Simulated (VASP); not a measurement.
A run of VASP 6.6.1 is set up as follows.

Contents of POSCAR:

```
AlN
1.0
    3.0886330000      0.0000000000      0.0000000000
    1.5443165000      2.6748346410      0.0000000000
    1.5443165000      0.8916115470      2.5218582842
Al N
1 1
Direct
    0.0000000000      0.0000000000      0.0000000000
    0.7500000000      0.7500000000      0.7500000000
```

File INCAR.step1:

```
  PREC = Accurate
  ENCUT = 660
  ISMEAR = 1
  SIGMA = 0.05
  LREAL = F
  LASPH = T
  NELM = 120
  NBANDS = 11
  GGA = PE
  ALGO = Normal
  EDIFF = 1E-5
  LWAVE = T
  LCHARG = F
  GGA_COMPAT = F
```

INCAR.step2

```
  PREC = Accurate
  ENCUT = 660
  EDIFF = 1E-6
  ISMEAR = 1
  SIGMA = 0.05
  LREAL = F
  LASPH = T
  NELM = 120
  ALGO = Normal
  ISIF = 2
  LWAVE = F
  LCHARG = F
  METAGGA = R2SCAN
  LMIXTAU = T
  IVDW = 12
  VDW_S6 = 1.0
  VDW_S8 = 0.78981345
  VDW_A1 = 0.49484001
  VDW_A2 = 5.73083694
  NBANDS = 11
  ISTART = 1
  GGA_COMPAT = F
```

KPOINTS

```
regular mesh
0
Gamma
  11 11 11
```

Potentials or basis: VASP PAW PBE potentials, release 64 (Al, N).

Launch:

```console
$ cat potpaw_PBE.64/Al/POTCAR potpaw_PBE.64/N/POTCAR > POTCAR
$ cp INCAR.step1 INCAR
$ mpirun -np 1 vasp_std > vasp.out
$ cp INCAR.step2 INCAR
$ mpirun -np 1 vasp_std > vasp.out
```

(1) Predict the pressure.

(2) Estimate the dispersion energy per atom.

(3) Predict the band gap on the k mesh.

Results:

(1) -2.1 GPa.

(2) -0.127 eV.

(3) 4.06 eV (least direct gap 4.89 eV).

Caveat: the PAW data sets were made with another functional, which shifts forces and pressure a little; an odd mesh through Γ misses points on the zone boundary, where band edges can lie.

Time and hardware: the r2SCAN+D3(BJ) single point behind this (2 atoms in its input) took 78 s on one MPI rank of Intel Xeon 8481C. The host was shared with other jobs, which can slow a run.
